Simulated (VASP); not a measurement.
# WS2 (P6_3/mmc) in VASP: a series of runs

WS2 is run at these levels: LDA; tasks: single point, relaxation of cell and atoms.

Program: VASP 6.6.1. These are calculated values, not measurements. Logs are shortened: lines on timing, memory, paths and dates and some standing lists are left out, and cuts for length are marked.

## 1. The cell of the first run

Symmetry: P6_3/mmc, No. 194, hexagonal system. The conventional cell has a = 3.127 Å, b = 3.127 Å, c = 12.163 Å, α = 90.00°, β = 90.00°, γ = 120.00°. W (site symmetry -6m2) has 6 S at 2.39 Å and 6 W at 3.13 Å within 3.2 Å. S (site symmetry 3m) has 3 W at 2.39 Å and 7 S at 3.12 to 3.13 Å within 3.2 Å.

## 2. Single point, LDA

INCAR reads:

```
SYSTEM = WS2
PREC = Accurate ; ENCUT = 520
EDIFF = 1E-6 ; ISMEAR = 0
SIGMA = 0.02 ; LREAL = .False.
LASPH = .True. ; NELM = 100
ALGO = Normal ; ISIF = 2
LWAVE = .False. ; LCHARG = .True.
LELF = .True. ; LVHAR = .True.
NBANDS = 35
```

KPOINTS reads:

```
regular mesh
0
Gamma
  12 12 4
  0 0 0
```

POSCAR reads:

```
WS2
1.0
    3.1267849874      0.0000000028      0.0000000000
   -1.5633924961      2.7078752298      0.0000000000
    0.0000000000      0.0000000000     12.1627004990
W S
2 4
Direct
    0.3333333333      0.6666666667      0.2500000000
    0.6666666667      0.3333333333      0.7500000000
    0.3333333333      0.6666666667      0.6215753874
    0.6666666667      0.3333333333      0.1215753874
    0.3333333333      0.6666666667      0.8784246126
    0.6666666667      0.3333333333      0.3784246126
```

Potentials or basis: VASP PAW LDA potentials, release 64 (W_sv, S).

Started as:

```bash
$ cat potpaw_LDA.64/W_sv/POTCAR potpaw_LDA.64/S/POTCAR > POTCAR
$ mpirun -np 1 vasp_std > vasp.out
```

OUTCAR:

```text
SYSTEM = WS2
   PREC = Accurate
   ENCUT = 520
   EDIFF = 1E-6
   ISMEAR = 0
   LREAL = .False.
   LASPH = .True.
   NELM = 100
   ISIF = 2

 ion  position               nearest neighbor table
   1  0.333  0.667  0.250-   4 2.39   6 2.39   4 2.39   6 2.39   4 2.39   6 2.39
   2  0.667  0.333  0.750-   3 2.39   5 2.39   3 2.39   5 2.39   3 2.39   5 2.39
   3  0.333  0.667  0.622-   2 2.39   2 2.39   2 2.39
   4  0.667  0.333  0.122-   1 2.39   1 2.39   1 2.39
   5  0.333  0.667  0.878-   2 2.39   2 2.39   2 2.39
   6  0.667  0.333  0.378-   1 2.39   1 2.39   1 2.39

  LATTYP: Found a hexagonal cell.
 ALAT       =     3.1267849874
 C/A-ratio  =     3.8898422974

  Lattice vectors:

 A1 = (   3.1267849874,   0.0000000028,   0.0000000000)
 A2 = (  -1.5633924961,   2.7078752298,   0.0000000000)
 A3 = (   0.0000000000,   0.0000000000,  12.1627004990)

Analysis of symmetry for initial positions (statically):
=====================================================================
 Subroutine PRICEL returns:
 Original cell was already a primitive cell.

 Routine SETGRP: Setting up the symmetry group for a
 hexagonal supercell.

 Subroutine GETGRP returns: Found 24 space group operations
 (whereof 12 operations were pure point group operations)
 out of a pool of 24 trial point group operations.

The static configuration has the point symmetry D_3d.
 The point group associated with its full space group is D_6h.

Analysis of symmetry for dynamics (positions and initial velocities):
=====================================================================
 Subroutine PRICEL returns:
 Original cell was already a primitive cell.

 Routine SETGRP: Setting up the symmetry group for a
 hexagonal supercell.

 Subroutine GETGRP returns: Found 24 space group operations
 (whereof 12 operations were pure point group operations)
 out of a pool of 24 trial point group operations.

The dynamic configuration has the point symmetry D_3d.
 The point group associated with its full space group is D_6h.

 Subroutine INISYM returns: Found 24 space group operations
 (whereof 12 operations are pure point group operations),
 and found     1 'primitive' translations

----------------------------------------------------------------------------------------

                                     Primitive cell

[... 93 lines left out ...]
   LNONCOLLINEAR =      F non collinear calculations
   LSORBIT =      F    spin-orbit coupling
   LASPH  =      T    aspherical Exc in radial PAW
   ENCUT  =  520.0 eV  38.22 Ry    6.18 a.u.   5.81  5.81 22.61*2*pi/ulx,y,z
   NELM   =    100;   NELMIN=  2; NELMDL= -5     # of ELM steps
   EDIFF  = 0.1E-05   stopping-criterion for ELM
   LREAL  =      F    real-space projection
   EDIFFG = 0.1E-04   stopping-criterion for IOM
   NSW    =      0    number of steps for IOM
   IBRION =     -1    ionic relax: 0-MD 1-quasi-New 2-CG
   NFREE  =      0    steps in history (QN), initial steepest desc. (CG)
   ISIF   =      2    stress and relaxation
   ISYM   =      2    0-nonsym 1-usesym 2-fastsym
   POTIM  = 0.5000    time-step for ionic-motion
   TEBEG  =    0.0;   TEEND  =   0.0 temperature during run
   PSTRESS=    0.0 pullay stress
   NELECT =      52.0000    total number of electrons
   NUPDOWN=      -1.0000    fix difference up-down
   EMIN   =  10.00;   EMAX   =-10.00  energy-range for DOS
   EFERMI =   0.00;   METHOD = LEGACY
   ISMEAR =     0;   SIGMA  =   0.02  broadening in eV -4-tet -1-fermi 0-gaus
   EFERMI_NEDOS =   21; number of points for ismear=-14 and -15
   IALGO  =     38    algorithm
   IMIX   =      4    mixing-type and parameters
     AMIX     =   0.40;   BMIX     =  1.00
     AMIX_MAG =   1.60;   BMIX_MAG =  1.00
  volume/ion in A,a.u.               =      17.16       115.82
  Fermi-wavevector in a.u.,A,eV,Ry     =   1.303638  2.463519 23.122725  1.699472
  Thomas-Fermi vector in A             =   2.434627
   LORBIT       =      0    0 simple, 1 ext, 2 COOP (PROOUT), +10 PAW based schemes
   GGA     = CA    functional components
   LHFCALC =     F    Hartree Fock is set to
   AEXX    =    0.0000 exact exchange contribution
   IVDW    =     0    specifies the selected vdW correction
   LEPSILON=     F    determine dielectric tensor
   LRPA    =     F    only Hartree local field effects (RPA)
 non-spin polarized calculation
 Gauss-broadening in eV      SIGMA  =   0.02
  energy-cutoff  :      520.00
  volume of cell :      102.98
 maximum number of plane-waves:      2793
 NGX is ok and might be reduce to    24
   NGX = 11   NGY = 11   NGZ = 45

 number of electron      51.9999994 magnetization

 Free energy of the ion-electron system (eV)
  ---------------------------------------------------
  ext. energy  EPLUGINS =         0.00000000
  ---------------------------------------------------
  free energy    TOTEN  =       -52.52600647 eV

  energy without entropy =      -52.52600647  energy(sigma->0) =      -52.52600647

 E-fermi :   7.8693     XC(G=0): -11.4179

 val. band max:        7.7711285615   @ k =   0.0000   0.0000   0.0000
 cond. band min:       8.6254759684   @ k =   0.1667   0.1667   0.0000
 fundamental gap:      0.8543474070
 Fermi energy:         7.8693411461

 k-point     1 :       0.0000    0.0000    0.0000
  band No.  band energies     occupation
      1     -66.3783      2.00000
      2     -66.3783      2.00000
      3     -30.9408      2.00000
      4     -30.9407      2.00000
      5     -30.7202      2.00000
      6     -30.7202      2.00000
[... 901 lines left out ...]
     34      11.8854      0.00000
     35      13.5349      0.00000

 [... further k-points ...]
[... 5 lines left out ...]
  --------------------------------------------------------------------------------------
  -------------------------------------------------------------------------------------
  Total        0.2676591      0.2676591      0.2667773      0.0000000      0.0000000      0.0000000
  in kB        4.1642413      4.1642413      4.1505228      0.0000000      0.0000000      0.0000000
  external PRESSURE =       4.1596684 kB  Pullay stress =       0.0000000 kB

 VOLUME and BASIS-vectors are now :
 -----------------------------------------------------------------------------
  energy-cutoff  :      520.00
  volume of cell :      102.98
      direct lattice vectors                 reciprocal lattice vectors
     3.126784987  0.000000003  0.000000000     0.319817321  0.184646617  0.000000000
    -1.563392496  2.707875230  0.000000000    -0.000000000  0.369293233  0.000000000
     0.000000000  0.000000000 12.162700499     0.000000000  0.000000000  0.082218583

 POSITION                                       TOTAL-FORCE (eV/Angst)
 -----------------------------------------------------------------------------------
     -0.00000      1.80525      3.04068        -0.000000      0.000000     -0.000000
      1.56339      0.90263      9.12203         0.000000     -0.000000     -0.000000
     -0.00000      1.80525      7.56004        -0.000000      0.000000     -0.049465
      1.56339      0.90263      1.47869         0.000000      0.000000     -0.049465
     -0.00000      1.80525     10.68402        -0.000000      0.000000      0.049465
      1.56339      0.90263      4.60267         0.000000      0.000000      0.049465
 -----------------------------------------------------------------------------------
    total drift:                               -0.000000      0.000000     -0.000000

  FREE ENERGIE OF THE ION-ELECTRON SYSTEM (eV)
  ---------------------------------------------------
  free  energy   TOTEN  =       -52.5260064718 eV

  energy  without entropy=      -52.5260064718  energy(sigma->0) =      -52.52600647
```

OSZICAR:

```text
N       E                     dE             d eps       ncg     rms          rms(c)
DAV:   1     0.502139944520E+03    0.50214E+03   -0.28411E+04  4374   0.149E+03
DAV:   2    -0.225249556564E+02   -0.52466E+03   -0.50666E+03  4549   0.412E+02
DAV:   3    -0.543972916395E+02   -0.31872E+02   -0.31333E+02  4957   0.964E+01
DAV:   4    -0.551322429703E+02   -0.73495E+00   -0.73196E+00  4858   0.153E+01
DAV:   5    -0.551463563838E+02   -0.14113E-01   -0.14105E-01  4780   0.226E+00    0.405E+01
DAV:   6    -0.529225906570E+02    0.22238E+01   -0.72761E+00  4555   0.181E+01    0.169E+01
DAV:   7    -0.526865865286E+02    0.23600E+00   -0.25602E+00  4347   0.826E+00    0.680E+00
DAV:   8    -0.525287039902E+02    0.15788E+00   -0.40449E-01  4475   0.437E+00    0.204E+00
DAV:   9    -0.525291651930E+02   -0.46120E-03   -0.53199E-02  4799   0.114E+00    0.108E+00
DAV:  10    -0.525263738953E+02    0.27913E-02   -0.22749E-02  4701   0.976E-01    0.362E-01
DAV:  11    -0.525260440677E+02    0.32983E-03   -0.32844E-03  4353   0.353E-01    0.179E-01
DAV:  12    -0.525260136464E+02    0.30421E-04   -0.12275E-04  4530   0.685E-02    0.845E-02
DAV:  13    -0.525260077807E+02    0.58657E-05   -0.29645E-05  4580   0.335E-02    0.428E-02
DAV:  14    -0.525260073218E+02    0.45884E-06   -0.13083E-05  4173   0.221E-02    0.273E-02
DAV:  15    -0.525260064718E+02    0.85009E-06   -0.16427E-06  2619   0.927E-03
   1 F= -.52526006E+02 E0= -.52526006E+02  d E =-.659681E-15
```

stdout:

```text
POSCAR found type information on POSCAR W S
 POSCAR found :  2 types and       6 ions
 scaLAPACK will be used
 LDA part: xc-table for (Slater(with rela. corr.)+CA(PZ))
 , standard interpolation
 POSCAR, INCAR and KPOINTS ok, starting setup
 FFT: planning ... GRIDC
 FFT: planning ... GRID_SOFT
 FFT: planning ... GRID
 WAVECAR not read
 entering main loop
```

It took 70 s on 1 thread of Intel Xeon 6975P-C (Granite Rapids), shared host; peak memory 0.29 GiB.

Results:

- Free energy: -52.5260 eV
- Pressure: 0.4 GPa
- Largest force: 0.049 eV/Å
- Band gap on the k mesh: 0.85 eV (least direct gap 1.89 eV)

Forces in eV/Å, atoms in the order of the input:
```
W    0.000  0.000  0.000
W    0.000  0.000  0.000
S    0.000  0.000 -0.049
S    0.000  0.000 -0.049
S    0.000  0.000  0.049
S    0.000  0.000  0.049
```

Caveat: spin-orbit coupling is left out, which moves the levels of the heavy elements.

## 3. Relaxation of cell and atoms, LDA

This run uses another cell than the first one, of 18.99 Å³/atom.

INCAR reads:

```
PREC = Accurate
ENCUT = 600
EDIFF = 1E-7
ISMEAR = 0
SIGMA = 0.02
LREAL = False
LASPH = True
NELM = 60
ALGO = Normal
ISIF = 3
LWAVE = False
LCHARG = False
GGA = CA
IBRION = 2
NSW = 100
EDIFFG = -0.005
```

KPOINTS reads:

```
Automatic mesh
0
Gamma
  12 12 2
```

POSCAR reads:

```
WS2
1.0
    3.1842228900      0.0000000000      0.0000000000
   -1.5921114500      2.7576179200      0.0000000000
    0.0000000000      0.0000000000     12.9782823600
W S
2 4
Direct
    0.3333333300      0.6666666700      0.2500000000
    0.6666666700      0.3333333300      0.7500000000
    0.3333333300      0.6666666700      0.6298049400
    0.6666666700      0.3333333300      0.1298049400
    0.3333333300      0.6666666700      0.8701950600
    0.6666666700      0.3333333300      0.3701950600
```

Potentials or basis: VASP PAW LDA potentials, release 64 (W_sv, S).

Started as:

```bash
$ cat potpaw_LDA.64/W_sv/POTCAR potpaw_LDA.64/S/POTCAR > POTCAR
$ mpirun -np 1 vasp_std > vasp.out
```

Wall time 15 min (1 thread of Intel Xeon 6975P-C (Granite Rapids), shared host); peak memory 0.33 GiB.

The run converged. Its results:

```
Free energy                           : -52.5290 eV
Relaxed volume                        : 17.22 Å³/atom
Relaxed cell                          : a = 3.130 Å, b = 3.130 Å, c = 12.178 Å, α = 90.00°, β = 90.00°, γ = 120.00°
Space group after relaxing (to 0.1 Å) : P6_3/mmc (No. 194)
Energy gained by relaxing             : 19.9 meV/atom
Ionic steps                           : 17
Pressure after relaxing               : 0.0 GPa
Largest force after relaxing          : 0.004 eV/Å
Band gap on the k mesh                : 0.86 eV (least direct gap 1.88 eV)
```

Forces in eV/Å, atoms in the order of the input:
```
W    0.000  0.000  0.000
W    0.000  0.000  0.000
S    0.000  0.000 -0.004
S    0.000  0.000 -0.004
S    0.000  0.000  0.004
S    0.000  0.000  0.004
```

Step by step:
| step | energy change (eV) | largest force (eV/Å) | pressure (GPa) | volume (Å³) |
| --- | --- | --- | --- | --- |
| 1 | 0.0000 | 0.2825 | -5.34 | 113.96 |
| 2 | 0.2121 | 1.7315 | 12.84 | 103.83 |
| 3 | -0.0645 | 0.3125 | -0.22 | 110.53 |
| 4 | -0.0645 | 0.3250 | -0.10 | 110.46 |
| 5 | -0.0780 | 0.0650 | -0.15 | 109.52 |
| 6 | -0.0781 | 0.0824 | -0.14 | 109.59 |
| 7 | -0.0813 | 0.0813 | -0.16 | 109.26 |
| 8 | -0.0905 | 0.0791 | -0.15 | 108.28 |
| 9 | -0.1066 | 0.0798 | -0.05 | 106.33 |
| 10 | -0.1174 | 0.0919 | 0.63 | 102.42 |
| 11 | -0.1185 | 0.0978 | 0.44 | 103.39 |
| 12 | -0.1119 | 0.2613 | -1.87 | 103.71 |
| 13 | -0.1193 | 0.0077 | -0.14 | 103.47 |
| 14 | -0.1194 | 0.0070 | 0.01 | 103.24 |
| 15 | -0.1194 | 0.0023 | -0.04 | 103.31 |
| 16 | -0.1194 | 0.0156 | 0.09 | 103.25 |
| 17 | -0.1194 | 0.0038 | 0.01 | 103.29 |

Final structure:
```cif
data_structure
_symmetry_space_group_name_H-M 'P 1'
_symmetry_Int_Tables_number 1
_cell_length_a 3.1295
_cell_length_b 3.1295
_cell_length_c 12.1778
_cell_angle_alpha 90.000
_cell_angle_beta 90.000
_cell_angle_gamma 120.000
_cell_volume 103.29
loop_
_atom_site_label
_atom_site_type_symbol
_atom_site_fract_x
_atom_site_fract_y
_atom_site_fract_z
_atom_site_occupancy
W1 W 0.33333 0.66667 0.25000 1
W2 W 0.66667 0.33333 0.75000 1
S1 S 0.33333 0.66667 0.62164 1
S2 S 0.66667 0.33333 0.12164 1
S3 S 0.33333 0.66667 0.87836 1
S4 S 0.66667 0.33333 0.37836 1
```

Levels at points of the mesh, in eV from the valence-band top:
```
           k point  band 22  band 23  band 24  band 25  band 26  band 27  band 28  band 29  band 30  band 31
(0.00, 0.00, 0.00)    -2.23    -2.23    -1.45    -1.39     0.00     2.32     2.32     2.33     2.33     2.40
(0.50, 0.00, 0.00)    -2.80    -1.96    -1.77    -1.73    -1.58     2.33     2.38     2.55     2.94     3.06
(0.00, 0.00, 0.50)    -2.26    -2.26    -2.26    -0.33    -0.33     2.31     2.31     2.31     2.31     2.52
(0.50, 0.00, 0.50)    -2.95    -1.85    -1.85    -1.66    -1.66     2.35     2.35     2.78     2.78     3.38
```

Caveat: spin-orbit coupling is left out, which moves the levels of the heavy elements. A k mesh can miss the band edges.
